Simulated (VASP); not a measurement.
Set up this calculation in VASP 6.6.1, as the native input.

```
Task                   : single point
Functional             : PBE
Potentials or basis    : VASP PAW PBE potentials, release 64 (Pt, Se, S)
Cutoff                 : 520 eV
k mesh                 : 8 × 8 × 8
Occupations            : gaussian, width 0.1 eV
Spin                   : no spin polarisation
Dipole correction      : no
Further INCAR settings : ALGO = Normal; EDIFF = 1e-07; NBANDS = 29
```

The structure of PtSeS4 lies in POSCAR:

```
PtSeS4
1.0
    5.3519436614      0.0000000000      0.0000000000
    0.0000000000      5.3519436614      0.0000000000
    0.0000000000      0.0000000000      5.3519436614
Pt Se S
1 1 4
Direct
    0.0000000000      0.0000000000      0.0000000000
    0.5000000000      0.5000000000      0.5000000000
    0.2422043407      0.2422043407      0.2422043407
    0.2422043407      0.7577956593      0.7577956593
    0.7577956593      0.7577956593      0.2422043407
    0.7577956593      0.2422043407      0.7577956593
```

The cell was generated, and may not be a known phase.

These files were run (other wordings do the same):

INCAR

```
SYSTEM = PtSeS4
PREC = Accurate
ENCUT = 520
EDIFF = 1E-7
ISMEAR = 0
SIGMA = 0.1
LREAL = .FALSE.
LASPH = .TRUE.
NELM = 100
ALGO = Normal
ISIF = 2
LWAVE = .FALSE.
LCHARG = .TRUE.
GGA = PE
LELF = .TRUE.
LVHAR = .TRUE.
NBANDS = 29
```

KPOINTS

```
regular mesh
0
G
  8 8 8
  0 0 0
```

Potentials or basis: VASP PAW PBE potentials, release 64 (Pt, Se, S).

Launch:

```sh
$ cat potpaw_PBE.64/Pt/POTCAR potpaw_PBE.64/Se/POTCAR potpaw_PBE.64/S/POTCAR > POTCAR
$ mpirun -np 1 vasp_std > vasp.out
```

It gave:

The pressure is -0.1 GPa and the largest force is 0.009 eV/Å. The band gap on the k mesh is zero (bands 20 and 21 overlap by 1.09 eV).

Caveat: spin-orbit coupling is left out, which moves the levels of the heavy elements.

Wall time 4.1 min on 1 thread of Intel Xeon 8259CL (shared host), peak memory 0.34 GiB.
